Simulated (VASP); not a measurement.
# CoPtO2 (R-3m) in VASP: relaxation of cell and atoms with PBE

Aim: the relaxation of cell and atoms of CoPtO2 with PBE.

Everything below comes from runs of VASP 6.6.1. Logs are shortened: lines on timing, memory, paths and dates and some standing lists are left out, and cuts for length are marked.

## Step 1: The cell of the first run

It takes space group R-3m (No. 166, trigonal). The conventional cell has a = 2.825 Å, b = 2.825 Å, c = 17.818 Å, α = 90.00°, β = 90.00°, γ = 120.00°. Within 2.5 Å of Co (site symmetry -3m) lie 6 O at 1.90 Å. Pt (site symmetry -3m) has 2 O at 2.00 Å within 2.6 Å. Within 2.5 Å of O (site symmetry 3m) lie 3 Co at 1.90 Å and 1 Pt at 2.00 Å.

## Step 2: Relaxation of cell and atoms, PBE

INCAR reads:

```
PREC = Accurate
ENCUT = 600
EDIFF = 1E-6
ISMEAR = 0
SIGMA = 0.1
LREAL = F
LASPH = T
NELM = 100
ALGO = Normal
ISIF = 3
LWAVE = F
LCHARG = F
GGA = PE
IBRION = 2
NSW = 100
EDIFFG = -0.005
```

KPOINTS reads:

```
regular mesh
0
Gamma
  18 18 18
```

POSCAR reads:

```
CoPtO2
1.0
    1.4122699173      0.8153744169      5.9393891094
   -1.4122699173      0.8153744169      5.9393891094
    0.0000000000     -1.6307488338      5.9393891094
Co Pt O
1 1 2
Direct
    0.5000000000      0.5000000000      0.5000000000
    0.0000000000      0.0000000000      0.0000000000
    0.8877559700      0.8877559700      0.8877559700
    0.1122440300      0.1122440300      0.1122440300
```

Potentials or basis: VASP PAW PBE potentials, release 64 (Co, Pt, O).

Run with:

```console
> cat potpaw_PBE.64/Co/POTCAR potpaw_PBE.64/Pt/POTCAR potpaw_PBE.64/O/POTCAR > POTCAR
> mpirun -np 1 vasp_std > vasp.out
```

OUTCAR:

```text
PREC = Accurate
   ENCUT = 600
   EDIFF = 1E-6
   ISMEAR = 0
   LREAL = F
   LASPH = T
   NELM = 100
   ISIF = 3
   GGA = PE
   IBRION = 2
   NSW = 100
   EDIFFG = -0.005

 ion  position               nearest neighbor table
   1  0.500  0.500  0.500-   4 1.90   3 1.90   4 1.90   4 1.90   3 1.90   3 1.90
   2  0.000  0.000  0.000-   3 2.00   4 2.00
   3  0.888  0.888  0.888-   1 1.90   1 1.90   1 1.90   2 2.00
   4  0.112  0.112  0.112-   1 1.90   1 1.90   1 1.90   2 2.00

  LATTYP: Found a trigonal (rhomboedric) cell.
 ALAT       =     6.1591951383
 COS(alpha) =     0.8948480128

  Lattice vectors:

 A1 = (   1.4122699173,   0.8153744169,   5.9393891094)
 A2 = (  -1.4122699173,   0.8153744169,   5.9393891094)
 A3 = (   0.0000000000,  -1.6307488338,   5.9393891094)

Analysis of symmetry for initial positions (statically):
=====================================================================
 Subroutine PRICEL returns:
 Original cell was already a primitive cell.

 Routine SETGRP: Setting up the symmetry group for a
 trigonal (rhombohedral) supercell.

 Subroutine GETGRP returns: Found 12 space group operations
 (whereof 12 operations were pure point group operations)
 out of a pool of 12 trial point group operations.

The static configuration has the point symmetry D_3d.

Analysis of symmetry for dynamics (positions and initial velocities):
=====================================================================
 Subroutine PRICEL returns:
 Original cell was already a primitive cell.

 Routine SETGRP: Setting up the symmetry group for a
 trigonal (rhombohedral) supercell.

 Subroutine GETGRP returns: Found 12 space group operations
 (whereof 12 operations were pure point group operations)
 out of a pool of 12 trial point group operations.

The dynamic configuration has the point symmetry D_3d.

 Subroutine INISYM returns: Found 12 space group operations
 (whereof 12 operations are pure point group operations),
 and found     1 'primitive' translations

----------------------------------------------------------------------------------------

                                     Primitive cell

  volume of cell :      41.0363

  direct lattice vectors                    reciprocal lattice vectors
     1.412269917  0.815374417  5.939389109     0.354039971  0.204405072  0.056122495
    -1.412269917  0.815374417  5.939389109    -0.354039971  0.204405072  0.056122495
     0.000000000 -1.630748834  5.939389109     0.000000000 -0.408810145  0.056122495

  length of vectors
     6.159195138  6.159195138  6.159195138     0.412644482  0.412644482  0.412644482

  position of ions in fractional coordinates (direct lattice)
     0.500000000  0.500000000  0.500000000
     0.000000000  0.000000000  0.000000000
     0.887755970  0.887755970  0.887755970
     0.112244030  0.112244030  0.112244030

  ion indices of the primitive-cell ions
   primitive index   ion index
                 1           1
                 2           2
                 3           3
                 4           4

----------------------------------------------------------------------------------------

 KPOINTS: regular mesh

Automatic generation of k-mesh.
 Grid dimensions read from file:
 generate k-points for:   18   18   18

 Generating k-lattice:

  Cartesian coordinates                     Fractional coordinates (reciprocal lattice)
     0.019668887  0.011355837  0.003117916     0.055555556  0.000000000  0.000000000
    -0.019668887  0.011355837  0.003117916     0.000000000  0.055555556  0.000000000
     0.000000000 -0.022711675  0.003117916     0.000000000  0.000000000  0.055555556

  Length of vectors
     0.022924693  0.022924693  0.022924693

  Shift w.r.t. Gamma in fractional coordinates (k-lattice)
     0.000000000  0.000000000  0.000000000

 Subroutine IBZKPT returns following result:
 ===========================================

 Found    580 irreducible k-points:

 Following reciprocal coordinates:
            Coordinates               Weight
  0.000000  0.000000  0.000000      1.000000
  0.055556  0.000000  0.000000      6.000000
  0.111111  0.000000  0.000000      6.000000
  0.166667  0.000000  0.000000      6.000000
  0.222222  0.000000  0.000000      6.000000
  0.277778  0.000000  0.000000      6.000000
[... 16 lines left out ...]
 -0.277778  0.055556  0.000000     12.000000
 -0.222222  0.055556  0.000000     12.000000
 [... further k-points ...]
   k-points           NKPTS =    580   k-points in BZ     NKDIM =    580   number of bands    NBANDS=     19
   number of dos      NEDOS =    301   number of ions     NIONS =      4
   total plane-waves  NPLWV = 125000
   dimension x,y,z NGX =    50 NGY =   50 NGZ =   50
   dimension x,y,z NGXF=   100 NGYF=  100 NGZF=  100
   ions per type =               1   1   2
   NGX,Y,Z   is equivalent  to a cutoff of  13.50, 13.50, 13.50 a.u.
   NGXF,Y,Z  is equivalent  to a cutoff of  26.99, 26.99, 26.99 a.u.
 SYSTEM =  unknown system
   PREC   = accura    normal or accurate (medium, high low for compatibility)
   ISTART =      0    job   : 0-new  1-cont  2-samecut
   ICHARG =      2    charge: 1-file 2-atom 10-const
   ISPIN  =      1    spin polarized calculation?
   LNONCOLLINEAR =      F non collinear calculations
   LSORBIT =      F    spin-orbit coupling
   LASPH  =      T    aspherical Exc in radial PAW
   ENCUT  =  600.0 eV  44.10 Ry    6.64 a.u.  12.30 12.30 12.30*2*pi/ulx,y,z
   NELM   =    100;   NELMIN=  2; NELMDL= -5     # of ELM steps
   EDIFF  = 0.1E-05   stopping-criterion for ELM
   LREAL  =      F    real-space projection
   EDIFFG = -.5E-02   stopping-criterion for IOM
   NSW    =    100    number of steps for IOM
   IBRION =      2    ionic relax: 0-MD 1-quasi-New 2-CG
   NFREE  =      1    steps in history (QN), initial steepest desc. (CG)
   ISIF   =      3    stress and relaxation
   ISYM   =      2    0-nonsym 1-usesym 2-fastsym
   POTIM  = 0.5000    time-step for ionic-motion
   TEBEG  =    0.0;   TEEND  =   0.0 temperature during run
   PSTRESS=    0.0 pullay stress
   NELECT =      31.0000    total number of electrons
   NUPDOWN=      -1.0000    fix difference up-down
   EMIN   =  10.00;   EMAX   =-10.00  energy-range for DOS
   EFERMI =   0.00;   METHOD = LEGACY
   ISMEAR =     0;   SIGMA  =   0.10  broadening in eV -4-tet -1-fermi 0-gaus
   EFERMI_NEDOS =   21; number of points for ismear=-14 and -15
   IALGO  =     38    algorithm
   IMIX   =      4    mixing-type and parameters
     AMIX     =   0.40;   BMIX     =  1.00
     AMIX_MAG =   1.60;   BMIX_MAG =  1.00
  volume/ion in A,a.u.               =      10.26        69.23
  Fermi-wavevector in a.u.,A,eV,Ry     =   1.490983  2.817550 30.246177  2.223031
  Thomas-Fermi vector in A             =   2.603696
   LORBIT       =      0    0 simple, 1 ext, 2 COOP (PROOUT), +10 PAW based schemes
   GGA     = PE    functional components
   LHFCALC =     F    Hartree Fock is set to
   AEXX    =    0.0000 exact exchange contribution
   IVDW    =     0    specifies the selected vdW correction
   LEPSILON=     F    determine dielectric tensor
   LRPA    =     F    only Hartree local field effects (RPA)
 conjugate gradient relaxation of ions
 non-spin polarized calculation
 Gauss-broadening in eV      SIGMA  =   0.10
  energy-cutoff  :      600.00
  volume of cell :       41.04
 maximum number of plane-waves:      1403
 NGX is ok and might be reduce to    50
   NGX = 25   NGY = 25   NGZ = 25

--------------------------------------- Ionic step        1  -------------------------------------------

 number of electron      30.9999997 magnetization

 Free energy of the ion-electron system (eV)
  ---------------------------------------------------
  ext. energy  EPLUGINS =         0.00000000
  ---------------------------------------------------
  free energy    TOTEN  =       -26.43982379 eV

  energy without entropy =      -26.43645797  energy(sigma->0) =      -26.43814088

------------------------ aborting loop because EDIFF is reached ----------------------------------------

  FORCE on cell =-STRESS in cart. coord.  units (eV):
  Direction    XX          YY          ZZ          XY          YZ          ZX
  --------------------------------------------------------------------------------------
  -------------------------------------------------------------------------------------
  Total        1.5503385      1.5503385      1.4557696     -0.0000000     -0.0000000      0.0000000
  in kB       60.5298074     60.5298074     56.8375577     -0.0000000     -0.0000000      0.0000000
  external PRESSURE =      59.2990575 kB  Pullay stress =       0.0000000 kB
[... 175 lines left out ...]
  energy  without entropy=      -26.4542591569  energy(sigma->0) =      -26.45607662

--------------------------------------- Ionic step        6  -------------------------------------------

 number of electron      30.9999999 magnetization

 Free energy of the ion-electron system (eV)
  ---------------------------------------------------
  ext. energy  EPLUGINS =         0.00000000
  ---------------------------------------------------
  free energy    TOTEN  =       -26.45802282 eV

  energy without entropy =      -26.45437873  energy(sigma->0) =      -26.45620078

 E-fermi :   8.3120     XC(G=0): -12.5407

 val. band max:        8.2747893407   @ k =  -0.3333   0.5000   0.2778
 cond. band min:       8.3667797813   @ k =  -0.2778  -0.2778   0.2222
 fundamental gap:      0.0919904406
 Fermi energy:         8.3119861422

 k-point     1 :       0.0000    0.0000    0.0000
  band No.  band energies     occupation
      1     -13.0388      2.00000
      2     -11.2059      2.00000
      3      -1.0826      2.00000
      4       1.5424      2.00000
      5       1.9788      2.00000
      6       1.9788      2.00000
[... 11 lines left out ...]
     18      10.1368      0.00000
     19      11.0404      0.00000
[... 489 lines left out ...]
      3      -0.3565      2.00000
      4       0.9302      2.00000
      5       2.1568      2.00000
      6       2.3658      2.00000
[... 11 lines left out ...]
     18       9.7011      0.00000
     19      11.6317      0.00000

 [... further k-points ...]

------------------------ aborting loop because EDIFF is reached ----------------------------------------

  FORCE on cell =-STRESS in cart. coord.  units (eV):
  Direction    XX          YY          ZZ          XY          YZ          ZX
  --------------------------------------------------------------------------------------
  -------------------------------------------------------------------------------------
  Total        0.0039123      0.0039123      0.0060441      0.0000000      0.0000000      0.0000000
  in kB        0.1490843      0.1490843      0.2303194      0.0000000      0.0000000      0.0000000
  external PRESSURE =       0.1761626 kB  Pullay stress =       0.0000000 kB
[... 19 lines left out ...]
  FREE ENERGIE OF THE ION-ELECTRON SYSTEM (eV)
  ---------------------------------------------------
  free  energy   TOTEN  =       -26.4580228208 eV

  energy  without entropy=      -26.4543787298  energy(sigma->0) =      -26.45620078

 reached required accuracy - stopping structural energy minimisation
```

It took 61 min on 1 thread of Intel Xeon 6975P-C (Granite Rapids), shared host; peak memory 0.91 GiB.

What came out:

- Free energy: -26.4580 eV
- Relaxed volume: 10.51 Å³/atom
- Relaxed cell: a = 6.189 Å, b = 6.189 Å, c = 6.189 Å, α = 26.65°, β = 26.65°, γ = 26.65°
- Space group after relaxing (to 0.05 Å): R-3m (No. 166)
- Energy gained by relaxing: 4.5 meV/atom
- Ionic steps: 6
- Pressure after relaxing: 0.0 GPa

Forces in eV/Å, atoms in the order of the input:
```
Co   0.000  0.000  0.000
Pt   0.000  0.000  0.000
O    0.000  0.000 -0.002
O    0.000  0.000  0.002
```

The path:
```csv
step,energy change (eV),largest force (eV/Å),pressure (GPa),volume (Å³)
1,0.0000,0.0936,5.93,41.04
2,0.0130,0.1205,-6.96,43.33
3,-0.0174,0.0046,-0.02,42.00
4,-0.0181,0.0621,0.04,42.03
5,-0.0181,0.0540,0.04,42.03
6,-0.0182,0.0022,0.02,42.04
```

Final structure:
```
CELL_PARAMETERS angstrom
1.42637 0.82351 5.96567
-1.42637 0.82351 5.96567
0.00000 -1.64702 5.96567
ATOMIC_POSITIONS crystal
Co 0.50000 0.50000 0.50000
Pt 0.00000 0.00000 0.00000
O 0.88773 0.88773 0.88773
O 0.11227 0.11227 0.11227
```

Levels at points of the mesh, in eV from the Fermi level:
```csv
k point,band 14,band 15,band 16,band 17,band 18,band 19
"(0.00, 0.00, 0.00)",-1.54,-1.54,-1.45,1.82,1.82,2.73
"(0.50, 0.00, 0.00)",-0.98,0.05,0.98,1.29,1.30,2.58
"(0.50, 0.50, 0.00)",-1.01,0.05,0.14,1.71,2.16,2.59
"(0.50, 0.50, 0.50)",-0.85,-0.69,-0.69,1.40,1.40,3.98
```

Caveat: spin-orbit coupling is left out, which moves the levels of the heavy elements; an odd number of electrons without spin polarisation forces a metal; a magnetic or distorted state may lie lower; the run has no spin polarisation; semilocal functionals often make such compounds metallic where correlation or magnetic order opens a gap, which also shifts bond lengths. With open d or f shells a metallic result of PBE can be an artefact of self-interaction; +U or a hybrid may open a gap.
